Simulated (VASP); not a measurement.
## YbB2: relaxation of shape and atoms at fixed volume with LDA

Crystal: YbB2.

```
Yb B
1.0
     3.25488    0.00000    0.00000
    -1.62744    2.81881    0.00000
     0.00000    0.00000    3.87474
Yb B
1 2
Cartesian
  0.0000 0.0000 0.0000
  0.0000 1.8792 1.9374
  1.6274 0.9396 1.9374
```

- Program: VASP 6.6.1
- Task: relaxation of shape and atoms at fixed volume
- Functional: LDA
- Potentials or basis: VASP PAW PBE potentials, release 64 (Yb, B)
- Cutoff: 600 eV
- k mesh: 15 × 15 × 12
- Occupations: gaussian, width 0.1 eV
- Spin: no spin polarisation
- Dipole correction: no
- Further INCAR settings: ALGO = Normal; EDIFF = 1e-07; IBRION = 2; EDIFFG = -0.01; NSW = 50; ISIF = 4

The energy gained by relaxing is 0.0 meV/atom. The ionic steps are 2. The pressure after relaxing is -11.2 GPa. The band gap on the k mesh is zero (bands 15 and 16 overlap by 1.27 eV).

Stress tensor (GPa, compression positive):
```
-11.28   0.00   0.00
  0.00 -11.28   0.00
  0.00   0.00 -11.19
```

Final structure:
```
CELL_PARAMETERS angstrom
3.25303 0.00000 0.00000
-1.62651 2.81720 0.00000
0.00000 0.00000 3.87917
ATOMIC_POSITIONS crystal
Yb 0.00000 0.00000 0.00000
B 0.33333 0.66667 0.50000
B 0.66667 0.33333 0.50000
```

Levels at points of the mesh, in eV from the Fermi level:
```
           k point  band 12  band 13  band 14  band 15  band 16  band 17  band 18  band 19
(0.00, 0.00, 0.00)    -0.37    -0.32    -0.30    -0.30     0.04     6.25     6.25     6.47
(0.00, 0.00, 0.50)    -0.30    -0.30     0.99     0.99     3.60     3.60     3.76     3.99
```

Run time: 6.4 min on 1 thread of AMD EPYC 9R45 96-Core Processor (Zen 5) (shared host), peak memory 0.29 GiB.

Caveat: the PAW data sets were made with another functional, which shifts forces and pressure a little; spin-orbit coupling is left out, which moves the levels of the heavy elements. Spin polarisation is off, so any magnetic state and its effect on volume and gap are missing.
